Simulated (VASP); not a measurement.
# LiMg3 in VASP: a series of runs, part 2 of 2

VASP 6.6.1. Earlier steps stand in the parts before.

**3. Single point, LDA**

Contents of INCAR:

```
SYSTEM = LiMg3
PREC = Accurate
ENCUT = 520
EDIFF = 1E-6
ISMEAR = -1
SIGMA = 0.1
LREAL = .FALSE.
LASPH = .TRUE.
NELM = 60
ALGO = Normal
ISIF = 2
LWAVE = .FALSE.
LCHARG = .TRUE.
LELF = .TRUE.
LVHAR = .TRUE.
NBANDS = 12
```

Contents of KPOINTS:

```
Automatic mesh
0
G
  9 9 3
  0 0 0
```

Contents of POSCAR:

```
LiMg3
1.0
    3.1461740000      0.0000000000      0.0000000000
   -1.5730870000      2.7246660000      0.0000000000
    0.0000000000      0.0000000000     10.1216000000
Li Mg
1 3
Direct
    0.6666666667      0.3333333333      0.5000000000
    0.6666666667      0.3333333333      0.0000000000
   -0.0317846375      0.0000000000      0.7425650000
    0.0000000000      0.0000000000      0.2574350000
```

Potentials or basis: VASP PAW LDA potentials, release 64 (Li_sv, Mg).

Run with:

```
> cat potpaw_LDA.64/Li_sv/POTCAR potpaw_LDA.64/Mg/POTCAR > POTCAR
> mpirun -np 1 vasp_std > vasp.out
```

OUTCAR:

```text
SYSTEM = LiMg3
   PREC = Accurate
   ENCUT = 520
   EDIFF = 1E-6
   ISMEAR = -1
   LREAL = .FALSE.
   LASPH = .TRUE.
   NELM = 60
   ISIF = 2

 ion  position               nearest neighbor table
   1  0.667  0.333  0.500-   3 3.00   4 3.05   4 3.05   4 3.05   3 3.06   3 3.11
   2  0.667  0.333  0.000-   3 3.13   4 3.18   4 3.18   4 3.18   3 3.18   3 3.23
   3  0.968  0.000  0.743-   1 3.00   1 3.06   1 3.11   2 3.13   2 3.18   2 3.23
   4  0.000  0.000  0.257-   1 3.05   1 3.05   1 3.05   2 3.18   2 3.18   2 3.18

  LATTYP: Found a hexagonal cell.
 ALAT       =     3.1461740000
 C/A-ratio  =     3.2171138659

  Lattice vectors:

 A1 = (   3.1461740000,   0.0000000000,   0.0000000000)
 A2 = (  -1.5730870000,   2.7246660000,   0.0000000000)
 A3 = (   0.0000000000,   0.0000000000,  10.1216000000)

Analysis of symmetry for initial positions (statically):
=====================================================================
 Subroutine PRICEL returns:
 Original cell was already a primitive cell.

 Routine SETGRP: Setting up the symmetry group for a
 hexagonal supercell.

 Subroutine GETGRP returns: Found  1 space group operations
 (whereof  1 operations were pure point group operations)
 out of a pool of 24 trial point group operations.

The static configuration has the point symmetry C_1 .

Analysis of symmetry for dynamics (positions and initial velocities):
=====================================================================
 Subroutine PRICEL returns:
 Original cell was already a primitive cell.

 Routine SETGRP: Setting up the symmetry group for a
 hexagonal supercell.

 Subroutine GETGRP returns: Found  1 space group operations
 (whereof  1 operations were pure point group operations)
 out of a pool of 24 trial point group operations.

The dynamic configuration has the point symmetry C_1 .

 Subroutine INISYM returns: Found  1 space group operations
 (whereof  1 operations are pure point group operations),
 and found     1 'primitive' translations

----------------------------------------------------------------------------------------

                                     Primitive cell

  volume of cell :      86.7651

  direct lattice vectors                    reciprocal lattice vectors
     3.146174000  0.000000000  0.000000000     0.317846375  0.183508731  0.000000000
    -1.573087000  2.724666000  0.000000000     0.000000000  0.367017462  0.000000000
     0.000000000  0.000000000 10.121600000     0.000000000  0.000000000  0.098798609

  length of vectors
     3.146174000  3.146173473 10.121600000     0.367017400  0.367017462  0.098798609

  position of ions in fractional coordinates (direct lattice)
     0.666666667  0.333333333  0.500000000
     0.666666667  0.333333333  0.000000000
     0.968215362  0.000000000  0.742565000
     0.000000000  0.000000000  0.257435000

  ion indices of the primitive-cell ions
   primitive index   ion index
                 1           1
                 2           2
                 3           3
                 4           4

----------------------------------------------------------------------------------------

 KPOINTS: Automatic mesh

Automatic generation of k-mesh.
 Grid dimensions read from file:
[... 48 lines left out ...]
   number of dos      NEDOS =    301   number of ions     NIONS =      4
   total plane-waves  NPLWV =  46080
   dimension x,y,z NGX =    24 NGY =   24 NGZ =   80
   dimension x,y,z NGXF=    48 NGYF=   48 NGZF=  160
   ions per type =               1   3
   NGX,Y,Z   is equivalent  to a cutoff of  12.68, 12.68, 13.14 a.u.
   NGXF,Y,Z  is equivalent  to a cutoff of  25.36, 25.36, 26.28 a.u.
 SYSTEM =  LiMg3
   PREC   = accura    normal or accurate (medium, high low for compatibility)
   ISTART =      0    job   : 0-new  1-cont  2-samecut
   ICHARG =      2    charge: 1-file 2-atom 10-const
   ISPIN  =      1    spin polarized calculation?
   LNONCOLLINEAR =      F non collinear calculations
   LSORBIT =      F    spin-orbit coupling
   LASPH  =      T    aspherical Exc in radial PAW
   ENCUT  =  520.0 eV  38.22 Ry    6.18 a.u.   5.85  5.85 18.82*2*pi/ulx,y,z
   NELM   =     60;   NELMIN=  2; NELMDL= -5     # of ELM steps
   EDIFF  = 0.1E-05   stopping-criterion for ELM
   LREAL  =      F    real-space projection
   EDIFFG = 0.1E-04   stopping-criterion for IOM
   NSW    =      0    number of steps for IOM
   IBRION =     -1    ionic relax: 0-MD 1-quasi-New 2-CG
   NFREE  =      0    steps in history (QN), initial steepest desc. (CG)
   ISIF   =      2    stress and relaxation
   ISYM   =      2    0-nonsym 1-usesym 2-fastsym
   POTIM  = 0.5000    time-step for ionic-motion
   TEBEG  =    0.0;   TEEND  =   0.0 temperature during run
   PSTRESS=    0.0 pullay stress
   NELECT =       9.0000    total number of electrons
   NUPDOWN=      -1.0000    fix difference up-down
   EMIN   =  10.00;   EMAX   =-10.00  energy-range for DOS
   EFERMI =   0.00;   METHOD = LEGACY
   ISMEAR =    -1;   SIGMA  =   0.10  broadening in eV -4-tet -1-fermi 0-gaus
   EFERMI_NEDOS =   21; number of points for ismear=-14 and -15
   IALGO  =     38    algorithm
   IMIX   =      4    mixing-type and parameters
     AMIX     =   0.40;   BMIX     =  1.00
     AMIX_MAG =   1.60;   BMIX_MAG =  1.00
  volume/ion in A,a.u.               =      21.69       146.38
  Fermi-wavevector in a.u.,A,eV,Ry     =   0.769202  1.453582  8.050190  0.591672
  Thomas-Fermi vector in A             =   1.870140
   LORBIT       =      0    0 simple, 1 ext, 2 COOP (PROOUT), +10 PAW based schemes
   GGA     = CA    functional components
   LHFCALC =     F    Hartree Fock is set to
   AEXX    =    0.0000 exact exchange contribution
   IVDW    =     0    specifies the selected vdW correction
   LEPSILON=     F    determine dielectric tensor
   LRPA    =     F    only Hartree local field effects (RPA)
 non-spin polarized calculation
  energy-cutoff  :      520.00
  volume of cell :       86.77
 maximum number of plane-waves:      2359
   NGX = 11   NGY = 11   NGZ = 37

 number of electron       9.0000002 magnetization

 Free energy of the ion-electron system (eV)
  ---------------------------------------------------
  ext. energy  EPLUGINS =         0.00000000
  ---------------------------------------------------
  free energy    TOTEN  =        -7.60396384 eV

  energy without entropy =       -7.55288383  energy(sigma->0) =       -7.57842384

 E-fermi :   2.1360     XC(G=0):  -8.4218

 val. band max:        2.1255553161   @ k =  -0.4444  -0.2222  -0.3333
 cond. band min:       2.1546990403   @ k =   0.4444   0.1111   0.0000
 fundamental gap:      0.0291437242
 Fermi energy:         2.1359618447

 k-point     1 :       0.0000    0.0000    0.0000
  band No.  band energies     occupation
      1     -43.4175      2.00000
      2      -4.5262      2.00000
      3      -3.3096      2.00000
      4      -2.0794      2.00000
      5       0.9078      1.99999
      6       2.2000      0.69027
      7       7.7399      0.00000
      8       8.5688      0.00000
      9      13.2324      0.00000
     10      13.2370      0.00000
     11      13.7309      0.00000
     12      13.7348      0.00000
[... 331 lines left out ...]
 k-point    24 :      -0.1111    0.4444    0.0000
  band No.  band energies     occupation
      1     -43.4085      2.00000
      2      -1.3580      2.00000
      3      -0.1532      2.00000
      4       0.7533      2.00000
      5       2.7518      0.00422
      6       3.8519      0.00000
      7       4.2149      0.00000
      8       4.5006      0.00000
      9       5.4660      0.00000
     10       7.1509      0.00000
     11       8.0299      0.00000
     12       8.4468      0.00000

 [... further k-points ...]

------------------------ aborting loop because EDIFF is reached ----------------------------------------

  FORCE on cell =-STRESS in cart. coord.  units (eV):
  Direction    XX          YY          ZZ          XY          YZ          ZX
  --------------------------------------------------------------------------------------
  -------------------------------------------------------------------------------------
  Total       -0.7490162     -0.7435774     -1.1855548     -0.0907705      0.0022044     -0.0276093
  in kB      -13.8310970    -13.7306659    -21.8920813     -1.6761396      0.0407058     -0.5098239
  external PRESSURE =     -16.4846148 kB  Pullay stress =       0.0000000 kB

 VOLUME and BASIS-vectors are now :
 -----------------------------------------------------------------------------
  energy-cutoff  :      520.00
  volume of cell :       86.77
      direct lattice vectors                 reciprocal lattice vectors
     3.146174000  0.000000000  0.000000000     0.317846375  0.183508731  0.000000000
    -1.573087000  2.724666000  0.000000000     0.000000000  0.367017462  0.000000000
     0.000000000  0.000000000 10.121600000     0.000000000  0.000000000  0.098798609

 POSITION                                       TOTAL-FORCE (eV/Angst)
 -----------------------------------------------------------------------------------
      1.57309      0.90822      5.06080        -0.024834      0.002827     -0.002638
      1.57309      0.90822      0.00000        -0.031565      0.003327      0.003977
      3.04617      0.00000      7.51595         0.058817     -0.006133      0.030083
      0.00000      0.00000      2.60565        -0.002418     -0.000021     -0.031421
 -----------------------------------------------------------------------------------
    total drift:                               -0.000001      0.000001     -0.000001

  FREE ENERGIE OF THE ION-ELECTRON SYSTEM (eV)
  ---------------------------------------------------
  free  energy   TOTEN  =        -7.6039638448 eV

  energy  without entropy=       -7.5528838268  energy(sigma->0) =       -7.57842384
```

OSZICAR:

```text
N       E                     dE             d eps       ncg     rms          rms(c)
DAV:   1     0.126751708276E+02    0.12675E+02   -0.31549E+03  2928   0.559E+02
DAV:   2    -0.512822385133E+01   -0.17803E+02   -0.17280E+02  3644   0.101E+02
DAV:   3    -0.787566655009E+01   -0.27474E+01   -0.27280E+01  5404   0.211E+01
DAV:   4    -0.792226690544E+01   -0.46600E-01   -0.46570E-01  3640   0.447E+00
DAV:   5    -0.792325626040E+01   -0.98935E-03   -0.98931E-03  4184   0.539E-01    0.161E+00
DAV:   6    -0.762969712615E+01    0.29356E+00   -0.18512E+00  3444   0.296E+00    0.835E-01
DAV:   7    -0.761304967087E+01    0.16647E-01   -0.29065E-02  3684   0.559E-01    0.516E-01
DAV:   8    -0.760448880889E+01    0.85609E-02   -0.99849E-03  3844   0.366E-01    0.101E-01
DAV:   9    -0.760396894223E+01    0.51987E-03   -0.10803E-03  3448   0.149E-01    0.154E-02
DAV:  10    -0.760396512780E+01    0.38144E-05   -0.43393E-05  3904   0.323E-02    0.831E-03
DAV:  11    -0.760396388160E+01    0.12462E-05   -0.38318E-06  3480   0.923E-03    0.120E-03
DAV:  12    -0.760396384483E+01    0.36774E-07   -0.12818E-07  2032   0.207E-03
   1 F= -.76039638E+01 E0= -.75784238E+01  d E =-.510800E-01
```

Run time: 1.8 min. Hardware: 1 thread of Intel Xeon 8259CL, shared host; peak memory 0.26 GiB.

What came out:

* Free energy: -7.6040 eV
* Largest force: 0.066 eV/Å
* Band gap on the k mesh: zero (an odd number of electrons rules out a gap without spin polarisation)

Forces in eV/Å, atoms in the order of the input:
```
Li  -0.025  0.003 -0.003
Mg  -0.032  0.003  0.004
Mg   0.059 -0.006  0.030
Mg  -0.002  0.000 -0.031
```

Caveat: the cutoff is under 1.25 times the usual one of these potentials, so pressure, stress and relaxed cells hold a basis-set (Pulay) error.

**4. Single point, LDA**

Contents of INCAR:

```
SYSTEM = LiMg3
  PREC = Accurate
  ENCUT = 520
  EDIFF = 1E-6
  ISMEAR = -1
  SIGMA = 0.1
  LREAL = .FALSE.
  LASPH = .TRUE.
  NELM = 100
  ALGO = Normal
  ISIF = 2
  LWAVE = .FALSE.
  LCHARG = .FALSE.
  GGA = CA
  NBANDS = 12
```

KPOINTS is that of step 3.

POSCAR: that of step 3 with these lines changed.

```diff
@@ -10,3 +10,3 @@
     0.6666666667      0.3333333333      0.0000000000
-   -0.0317846375      0.0000000000      0.7425650000
+    0.0317846375      0.0000000000      0.7425650000
     0.0000000000      0.0000000000      0.2574350000
```

Run with:

```
> cat potpaw_LDA.64/Li_sv/POTCAR potpaw_LDA.64/Mg/POTCAR > POTCAR
> mpirun -np 1 vasp_std > vasp.out
```

Run time: 2 min. Hardware: 1 thread of Intel Xeon 8259CL, shared host; peak memory 0.26 GiB.

The run converged. Its results:

| Item | Value |
| --- | --- |
| Free energy | -7.6040 eV |
| Largest force | 0.066 eV/Å |
| Band gap on the k mesh | zero (an odd number of electrons rules out a gap without spin polarisation) |

Forces in eV/Å, atoms in the order of the input:
```
Li   0.025  0.003 -0.003
Mg   0.032  0.003  0.004
Mg  -0.059 -0.006  0.030
Mg   0.002  0.000 -0.031
```

Levels at points of the mesh, in eV from the Fermi level:
| k point | band 1 | band 2 | band 3 | band 4 | band 5 | band 6 | band 7 | band 8 | band 9 | band 10 |
| --- | --- | --- | --- | --- | --- | --- | --- | --- | --- | --- |
| (0.00, 0.00, 0.00) | -45.55 | -6.66 | -5.45 | -4.22 | -1.23 | 0.06 | 5.60 | 6.43 | 11.10 | 11.10 |

Caveat: the cutoff is under 1.25 times the usual one of these potentials, so pressure, stress and relaxed cells hold a basis-set (Pulay) error.

**5. Summary**

| cell | gap on the mesh (eV) | largest force (eV/Å) |
| --- | --- | --- |
| as given, atomic positions A | none | 0.03 |
| as given, atomic positions B | none | 0.07 |
| as given, atomic positions C | none | 0.07 |

Alike in all rows: task single point; level LDA; potentials or basis VASP PAW LDA potentials, release 64 (Li_sv, Mg); no spin polarisation; k mesh 9 × 9 × 3; cutoff (eV) 520; smearing fermi-dirac 0.1 eV.

Caveats: the cutoff is under 1.25 times the usual one of these potentials, so pressure, stress and relaxed cells hold a basis-set (Pulay) error.

Absolute energies hang on the potentials; compare differences alone.
